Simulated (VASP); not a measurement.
# Cd47S48 (a cell with a defect) in VASP: a series of runs

The runs below take Cd47S48 (a cell with a defect) through single point, with PBEsol.

Everything below comes from runs of VASP 6.6.1. Logs are shortened: lines on timing, memory, paths and dates and some standing lists are left out, and cuts for length are marked.

## 1. The cell of the first run

The cell holds a defect, 95 atoms: a = 12.371 Å, b = 14.284 Å, c = 13.421 Å, α = 90.00°, β = 90.00°, γ = 90.00°.

## 2. Single point, PBEsol

INCAR reads:

```
ALGO = Normal
EDIFF = 1E-6
ENCUT = 400
GGA = PS
GGA_COMPAT = F
ISIF = 2
ISMEAR = -1
ISYM = -1
KPAR = 1
LASPH = T
LCHARG = F
LREAL = Auto
LWAVE = F
NBANDS = 479
NELM = 120
PREC = Accurate
SIGMA = 0.05
```

KPOINTS reads:

```
explicit points
1
Reciprocal
  0.25000000   0.25000000   0.25000000 1
```

POSCAR reads:

```
Cd47S48
1.0
   12.3705040000      0.0000000000      0.0000000000
    0.0000000000     14.2842280000      0.0000000000
    0.0000000000      0.0000000000     13.4212560000
Cd S
47 48
Direct
    0.1674470000      0.0844030000      0.2510050000
    0.1678600000      0.0847310000      0.7497650000
    0.9998410000      0.3344240000      0.2512570000
    0.0006390000      0.3341400000      0.7497430000
    0.4993740000      0.0845160000      0.2509000000
    0.4997240000      0.0854290000      0.7487010000
    0.3337320000      0.3342550000      0.2589190000
    0.3419010000      0.3374800000      0.7446350000
    0.1674530000      0.5830620000      0.2508640000
    0.1689490000      0.5829110000      0.7488960000
    0.0000140000      0.8337310000      0.2507270000
    0.0004060000      0.8340290000      0.7504670000
    0.8318560000      0.0846860000      0.2510800000
    0.8322880000      0.0849260000      0.7505190000
    0.6634270000      0.3353850000      0.2573290000
    0.6602340000      0.3384230000      0.7460640000
    0.5004460000      0.5804890000      0.2580040000
    0.5019790000      0.5758900000      0.7456020000
    0.3339880000      0.8321460000      0.2505130000
    0.3345040000      0.8323660000      0.7502620000
    0.8330410000      0.5832720000      0.2506260000
    0.8332040000      0.5831870000      0.7490670000
    0.6663120000      0.8321680000      0.2510190000
    0.6666080000      0.8329210000      0.7499750000
    0.9996010000      0.1680120000      0.4994070000
    0.0001650000      0.1673620000      0.0006790000
    0.3329470000      0.1754020000      0.4969220000
    0.3336500000      0.1683610000      0.0000160000
    0.1734080000      0.4146050000      0.4984980000
    0.1682370000      0.4164960000      0.0000110000
    0.0004260000      0.6665030000      0.5007200000
    0.0003150000      0.6664410000      0.0000540000
    0.6636070000      0.1734780000      0.4988420000
    0.6657510000      0.1686490000      0.0003110000
    0.4995680000      0.4166980000      0.9991580000
    0.3397220000      0.6618950000      0.4987100000
    0.3349660000      0.6655490000      0.0004520000
    0.1679180000      0.9168320000      0.5004300000
    0.1669490000      0.9170660000      0.0007670000
    0.8276600000      0.4155110000      0.4984200000
    0.8323160000      0.4165970000      0.0006730000
    0.6605190000      0.6623680000      0.4980340000
    0.6658160000      0.6658270000      0.0001480000
    0.4993280000      0.9172310000      0.4999730000
    0.4998790000      0.9172910000      0.0005210000
    0.8318990000      0.9174450000      0.5004010000
    0.8327470000      0.9172240000      0.0009140000
    0.9997620000      0.1669900000      0.1892640000
    0.9998440000      0.1668340000      0.6882830000
    0.3332020000      0.1684410000      0.1881930000
    0.3330250000      0.1681320000      0.6869030000
    0.1675360000      0.4163050000      0.1883260000
    0.1678700000      0.4162680000      0.6878580000
    0.0004330000      0.6668340000      0.1886110000
    0.0010900000      0.6671610000      0.6891580000
    0.6659150000      0.1688750000      0.1888960000
    0.6666300000      0.1685730000      0.6880510000
    0.4989650000      0.4164010000      0.1863690000
    0.5012880000      0.4171930000      0.6725820000
    0.3354380000      0.6653920000      0.1889090000
    0.3356200000      0.6662780000      0.6879900000
    0.1672670000      0.9168720000      0.1892780000
    0.1676420000      0.9170070000      0.6890940000
    0.8318790000      0.4161220000      0.1891360000
    0.8338400000      0.4165570000      0.6878360000
    0.6653230000      0.6657580000      0.1886420000
    0.6669330000      0.6670420000      0.6876420000
    0.5002390000      0.9172180000      0.1890220000
    0.5002830000      0.9176270000      0.6886930000
    0.8328170000      0.9173120000      0.1894710000
    0.8333250000      0.9176590000      0.6889380000
    0.1671020000      0.0837910000      0.4393130000
    0.1668050000      0.0837750000      0.9385010000
    0.0000690000      0.3351490000      0.4394380000
    0.0001510000      0.3339930000      0.9386570000
    0.4986080000      0.0840910000      0.4391690000
    0.4998430000      0.0837940000      0.9377610000
    0.3437800000      0.3401970000      0.4424730000
    0.3337210000      0.3337970000      0.9347880000
    0.1673530000      0.5835100000      0.4390570000
    0.1673160000      0.5835720000      0.9379550000
    0.9997990000      0.8343270000      0.4393590000
    0.9998470000      0.8339100000      0.9390880000
    0.8309400000      0.0851740000      0.4395480000
    0.8327670000      0.0841370000      0.9392250000
    0.6587130000      0.3386710000      0.4420110000
    0.6665690000      0.3342050000      0.9359250000
    0.5005520000      0.5728530000      0.4423310000
    0.5004020000      0.5829790000      0.9356020000
    0.3337610000      0.8312260000      0.4389950000
    0.3334030000      0.8330010000      0.9389630000
    0.8337480000      0.5841580000      0.4389900000
    0.8334770000      0.5834970000      0.9380750000
    0.6659650000      0.8323180000      0.4393660000
    0.6664700000      0.8333370000      0.9388250000
```

Potentials or basis: VASP PAW PBE potentials, release 64 (Cd, S).

Launch:

```console
cat potpaw_PBE.64/Cd/POTCAR potpaw_PBE.64/S/POTCAR > POTCAR
mpirun -np 4 vasp_std > vasp.out
```

OUTCAR:

```text
EDIFF = 1E-6
   ENCUT = 400
   GGA = PS
   ISIF = 2
   ISMEAR = -1
   ISYM = -1
   LASPH = T
   LREAL = Auto
   NELM = 120
   PREC = Accurate

 ion  position               nearest neighbor table
   1  0.167  0.084  0.251-  50 2.52  48 2.53  72 2.53  62 2.53
   2  0.168  0.085  0.750-  51 2.51  49 2.53  63 2.53  73 2.53
   3  1.000  0.334  0.251-  64 2.52  74 2.53  52 2.53  48 2.53
   4  0.001  0.334  0.750-  65 2.52  53 2.52  49 2.53  75 2.54
   5  0.499  0.085  0.251-  50 2.52  76 2.53  56 2.53  68 2.53
   6  0.500  0.085  0.749-  51 2.52  57 2.52  69 2.53  77 2.54
[... 50 lines left out ...]
  57  0.667  0.169  0.688-  14 2.52   6 2.52  33 2.54  16 2.55
  58  0.499  0.416  0.186-  35 2.51  15 2.53  17 2.53   7 2.55
  59  0.501  0.417  0.673-  18 2.47  16 2.47   8 2.47
  60  0.335  0.665  0.189-  19 2.52   9 2.53  37 2.53  17 2.55
  61  0.336  0.666  0.688-  20 2.52  10 2.52  36 2.54  18 2.55
  62  0.167  0.917  0.189-  11 2.52  19 2.53  39 2.53   1 2.53
  63  0.168  0.917  0.689-  12 2.52  20 2.53   2 2.53  38 2.53
  64  0.832  0.416  0.189-   3 2.52  21 2.53  41 2.53  15 2.55
  65  0.834  0.417  0.688-   4 2.52  22 2.52  16 2.54  40 2.54
[... 10 lines left out ...]
  76  0.499  0.084  0.439-  44 2.52   5 2.53  33 2.54  27 2.55
  77  0.500  0.084  0.938-  45 2.52  28 2.53  34 2.53   6 2.54
  78  0.344  0.340  0.442-   7 2.47  27 2.47  29 2.48
  79  0.334  0.334  0.935-  28 2.52  30 2.52  35 2.52   8 2.55
  80  0.167  0.584  0.439-  31 2.52   9 2.53  36 2.54  29 2.54
  81  0.167  0.584  0.938-  32 2.52  37 2.53  30 2.53  10 2.54
  82  1.000  0.834  0.439-  38 2.53  46 2.53  11 2.53  31 2.53
  83  1.000  0.834  0.939-  39 2.52  47 2.53  32 2.53  12 2.53
  84  0.831  0.085  0.440-  13 2.53  25 2.53  46 2.53  33 2.55
  85  0.833  0.084  0.939-  47 2.52  26 2.53  34 2.53  14 2.53
  86  0.659  0.339  0.442-  40 2.48  15 2.48  33 2.48
  87  0.667  0.334  0.936-  34 2.52  41 2.52  35 2.53  16 2.55
  88  0.501  0.573  0.442-  42 2.47  17 2.48  36 2.48
  89  0.500  0.583  0.936-  37 2.52  43 2.52  35 2.52  18 2.55
  90  0.334  0.831  0.439-  44 2.52  38 2.53  19 2.53  36 2.55
  91  0.333  0.833  0.939-  39 2.52  45 2.52  37 2.53  20 2.53
  92  0.834  0.584  0.439-  31 2.51  21 2.53  40 2.54  42 2.54
  93  0.833  0.583  0.938-  32 2.52  43 2.53  41 2.53  22 2.54
  94  0.666  0.832  0.439-  46 2.52  44 2.53  23 2.53  42 2.55
  95  0.666  0.833  0.939-  47 2.52  45 2.52  43 2.53  24 2.53

IMPORTANT INFORMATION: All symmetrisations will be switched off!
NOSYMM: (Re-)initialisation of all symmetry stuff for point group C_1.

----------------------------------------------------------------------------------------

                                     Primitive cell

  volume of cell :    2371.5775

  direct lattice vectors                    reciprocal lattice vectors
    12.370504000  0.000000000  0.000000000     0.080837450  0.000000000  0.000000000
     0.000000000 14.284228000  0.000000000     0.000000000  0.070007284  0.000000000
     0.000000000  0.000000000 13.421256000     0.000000000  0.000000000  0.074508675

  length of vectors
    12.370504000 14.284228000 13.421256000     0.080837450  0.070007284  0.074508675

  position of ions in fractional coordinates (direct lattice)
     0.167447000  0.084403000  0.251005000
     0.167860000  0.084731000  0.749765000
     0.999841000  0.334424000  0.251257000
     0.000639000  0.334140000  0.749743000
     0.499374000  0.084516000  0.250900000
     0.499724000  0.085429000  0.748701000
[... 87 lines left out ...]
     0.665965000  0.832318000  0.439366000
     0.666470000  0.833337000  0.938825000

  ion indices of the primitive-cell ions
   primitive index   ion index
                 1           1
                 2           2
                 3           3
                 4           4
                 5           5
                 6           6
[... 87 lines left out ...]
                94          94
                95          95

----------------------------------------------------------------------------------------

 KPOINTS: explicit points

Read explicit list of k-points.

 Found      1 k-points:

 Following reciprocal coordinates:
            Coordinates               Weight
  0.250000  0.250000  0.250000      1.000000
   k-points           NKPTS =      1   k-points in BZ     NKDIM =      1   number of bands    NBANDS=    480
   number of dos      NEDOS =    301   number of ions     NIONS =     95
   total plane-waves  NPLWV = 725760
   dimension x,y,z NGX =    84 NGY =   96 NGZ =   90
   dimension x,y,z NGXF=   168 NGYF=  192 NGZF=  180
   ions per type =              47  48
   NGX,Y,Z   is equivalent  to a cutoff of  11.29, 11.17, 11.15 a.u.
   NGXF,Y,Z  is equivalent  to a cutoff of  22.58, 22.35, 22.30 a.u.
 SYSTEM =  unknown system
   PREC   = accura    normal or accurate (medium, high low for compatibility)
   ISTART =      0    job   : 0-new  1-cont  2-samecut
   ICHARG =      2    charge: 1-file 2-atom 10-const
   ISPIN  =      1    spin polarized calculation?
   LNONCOLLINEAR =      F non collinear calculations
   LSORBIT =      F    spin-orbit coupling
   LASPH  =      T    aspherical Exc in radial PAW
   ENCUT  =  400.0 eV  29.40 Ry    5.42 a.u.  20.17 23.29 21.89*2*pi/ulx,y,z
   NELM   =    120;   NELMIN=  2; NELMDL= -5     # of ELM steps
   EDIFF  = 0.1E-05   stopping-criterion for ELM
   LREAL  =      T    real-space projection
   EDIFFG = 0.1E-04   stopping-criterion for IOM
   NSW    =      0    number of steps for IOM
   IBRION =     -1    ionic relax: 0-MD 1-quasi-New 2-CG
   NFREE  =      0    steps in history (QN), initial steepest desc. (CG)
   ISIF   =      2    stress and relaxation
   ISYM   =     -1    0-nonsym 1-usesym 2-fastsym
   POTIM  = 0.5000    time-step for ionic-motion
   TEBEG  =    0.0;   TEEND  =   0.0 temperature during run
   PSTRESS=    0.0 pullay stress
   NELECT =     852.0000    total number of electrons
   NUPDOWN=      -1.0000    fix difference up-down
   EMIN   =  10.00;   EMAX   =-10.00  energy-range for DOS
   EFERMI =   0.00;   METHOD = LEGACY
   ISMEAR =    -1;   SIGMA  =   0.05  broadening in eV -4-tet -1-fermi 0-gaus
   EFERMI_NEDOS =   21; number of points for ismear=-14 and -15
   IALGO  =     38    algorithm
   IMIX   =      4    mixing-type and parameters
     AMIX     =   0.40;   BMIX     =  1.00
     AMIX_MAG =   1.60;   BMIX_MAG =  1.00
  volume/ion in A,a.u.               =      24.96       168.47
  Fermi-wavevector in a.u.,A,eV,Ry     =   1.163793  2.199249 18.427910  1.354413
  Thomas-Fermi vector in A             =   2.300338
   LORBIT       =      0    0 simple, 1 ext, 2 COOP (PROOUT), +10 PAW based schemes
   GGA     = PS    functional components
   LHFCALC =     F    Hartree Fock is set to
   AEXX    =    0.0000 exact exchange contribution
   IVDW    =     0    specifies the selected vdW correction
   LEPSILON=     F    determine dielectric tensor
   LRPA    =     F    only Hartree local field effects (RPA)
 non-spin polarized calculation
  energy-cutoff  :      400.00
  volume of cell :     2371.58
 maximum number of plane-waves:     43075
 NGX is ok and might be reduce to    80

 number of electron     852.0000202 magnetization

 Free energy of the ion-electron system (eV)
  ---------------------------------------------------
  ext. energy  EPLUGINS =         0.00000000
  ---------------------------------------------------
  free energy    TOTEN  =      -322.03515274 eV

  energy without entropy =     -321.86984242  energy(sigma->0) =     -321.95249758

 E-fermi :   1.1026     XC(G=0):  -9.3382

 val. band max:        1.0686375290   @ k =   0.2500   0.2500   0.2500
 cond. band min:       1.1200643473   @ k =   0.2500   0.2500   0.2500
 fundamental gap:      0.0514268184
 Fermi energy:         1.1025508168

 k-point     1 :       0.2500    0.2500    0.2500
  band No.  band energies     occupation
      1     -11.1991      2.00000
      2     -11.0941      2.00000
      3     -11.0787      2.00000
      4     -11.0632      2.00000
      5     -10.9864      2.00000
      6     -10.9789      2.00000
[... 430 lines left out ...]
    437       4.5400      0.00000
    438       4.5572      0.00000
 [bands above 438 left out]

------------------------ aborting loop because EDIFF is reached ----------------------------------------

  FORCE on cell =-STRESS in cart. coord.  units (eV):
  Direction    XX          YY          ZZ          XY          YZ          ZX
  --------------------------------------------------------------------------------------
  -------------------------------------------------------------------------------------
  Total       -7.4026479     -7.9164265     -6.5918285      1.2909701      0.3697736      0.5862731
  in kB       -5.0010402     -5.3481360     -4.4532713      0.8721465      0.2498096      0.3960711
  external PRESSURE =      -4.9341492 kB  Pullay stress =       0.0000000 kB

 VOLUME and BASIS-vectors are now :
 -----------------------------------------------------------------------------
  energy-cutoff  :      400.00
  volume of cell :     2371.58
      direct lattice vectors                 reciprocal lattice vectors
    12.370504000  0.000000000  0.000000000     0.080837450  0.000000000  0.000000000
     0.000000000 14.284228000  0.000000000     0.000000000  0.070007284  0.000000000
     0.000000000  0.000000000 13.421256000     0.000000000  0.000000000  0.074508675

 POSITION                                       TOTAL-FORCE (eV/Angst)
 -----------------------------------------------------------------------------------
      2.07140      1.20563      3.36880        -0.005174     -0.015633     -0.004715
      2.07651      1.21032     10.06279        -0.010107     -0.003998     -0.003417
     12.36854      4.77699      3.37218        -0.001807     -0.002091     -0.004435
      0.00790      4.77293     10.06249         0.004914     -0.007728      0.000514
      6.17751      1.20725      3.36739         0.007709     -0.008813      0.005105
      6.18184      1.22029     10.04851        -0.000023     -0.000963     -0.007289
[... 87 lines left out ...]
      8.23832     11.88902      5.89684         0.004013     -0.022495     -0.001285
      8.24457     11.90358     12.60021         0.001073     -0.009366     -0.001022
 -----------------------------------------------------------------------------------
    total drift:                               -0.005415     -0.013226     -0.005709

  FREE ENERGIE OF THE ION-ELECTRON SYSTEM (eV)
  ---------------------------------------------------
  free  energy   TOTEN  =      -322.0351527372 eV

  energy  without entropy=     -321.8698424178  energy(sigma->0) =     -321.95249758
```

It took 8 min on 4 MPI ranks of Intel Xeon Platinum 8488C (Sapphire Rapids), shared host; peak memory 0.62 GiB.

Results:

```yaml
Free_energy: -322.0352 eV
Pressure: -0.5 GPa
Largest_force: 0.073 eV/Å
```

Forces in eV/Å, atoms in the order of the input:
```
Cd  -0.005 -0.016 -0.005
Cd  -0.010 -0.004 -0.003
Cd  -0.002 -0.002 -0.004
Cd   0.005 -0.008  0.001
Cd   0.008 -0.009  0.005
Cd   0.000 -0.001 -0.007
Cd  -0.008 -0.005 -0.037
Cd  -0.039 -0.010  0.010
Cd  -0.002  0.003  0.006
Cd  -0.003 -0.003 -0.008
Cd  -0.004 -0.005  0.010
Cd  -0.004  0.005 -0.005
Cd  -0.003 -0.001  0.007
Cd  -0.006  0.003 -0.004
Cd   0.020 -0.015  0.000
Cd   0.034 -0.022  0.011
Cd   0.003  0.009 -0.019
Cd  -0.002  0.032  0.015
Cd   0.000  0.006  0.004
Cd   0.002  0.002 -0.007
Cd   0.009  0.003  0.014
Cd   0.008 -0.002 -0.017
Cd   0.003  0.013  0.001
Cd   0.002  0.003  0.003
Cd  -0.008 -0.017 -0.003
Cd  -0.003 -0.006  0.000
Cd  -0.002 -0.051  0.011
Cd   0.003 -0.009 -0.010
Cd  -0.040 -0.003 -0.012
Cd  -0.008  0.009 -0.004
Cd   0.009  0.012 -0.002
Cd   0.004  0.009  0.000
Cd   0.020 -0.008 -0.006
Cd  -0.001 -0.017  0.007
Cd   0.002 -0.003  0.018
Cd  -0.006  0.010 -0.001
Cd  -0.012  0.010 -0.001
Cd   0.007 -0.020  0.010
Cd   0.006 -0.004 -0.005
Cd   0.011 -0.009 -0.002
Cd   0.013  0.010  0.000
Cd   0.020  0.026  0.006
Cd   0.008  0.010  0.000
Cd   0.001  0.001  0.005
Cd   0.000 -0.003 -0.003
Cd   0.003  0.009 -0.003
Cd   0.004 -0.003 -0.003
S    0.004  0.002 -0.001
S    0.011  0.002  0.005
S    0.001  0.023  0.013
S    0.007  0.009 -0.006
S    0.011 -0.010  0.008
S    0.004 -0.003  0.010
S   -0.004 -0.002  0.005
S   -0.004 -0.008  0.006
S   -0.003  0.009 -0.005
S    0.001  0.004  0.009
S   -0.014  0.002  0.004
S   -0.006 -0.003 -0.053
S    0.002 -0.002 -0.002
S    0.000  0.006  0.002
S    0.010  0.010  0.002
S    0.002  0.006 -0.005
S   -0.007 -0.004 -0.002
S   -0.005  0.003  0.009
S   -0.010 -0.011  0.009
S   -0.006 -0.003  0.004
S   -0.005  0.005 -0.001
S   -0.003 -0.001 -0.003
S   -0.004 -0.004  0.005
S    0.002 -0.009  0.009
S    0.021  0.039  0.003
S    0.003  0.005  0.006
S    0.018  0.023  0.009
S   -0.002  0.006  0.001
S   -0.007  0.007 -0.001
S   -0.002  0.009  0.006
S    0.055  0.038  0.028
S    0.011  0.007 -0.025
S   -0.006  0.007 -0.001
S   -0.003 -0.003  0.004
S   -0.001 -0.003 -0.010
S   -0.006 -0.004  0.000
S   -0.003 -0.009  0.001
S   -0.001  0.002 -0.003
S   -0.050  0.033  0.013
S   -0.015  0.007 -0.025
S   -0.007 -0.063  0.019
S    0.003 -0.008 -0.026
S   -0.011 -0.004  0.005
S   -0.001 -0.002  0.008
S   -0.018 -0.004 -0.011
S   -0.004 -0.003  0.006
S    0.004 -0.022 -0.001
S    0.001 -0.009 -0.001
```

Caveat: the PAW data sets were made with another functional, which shifts forces and pressure a little.

[end of part 1 of 2]
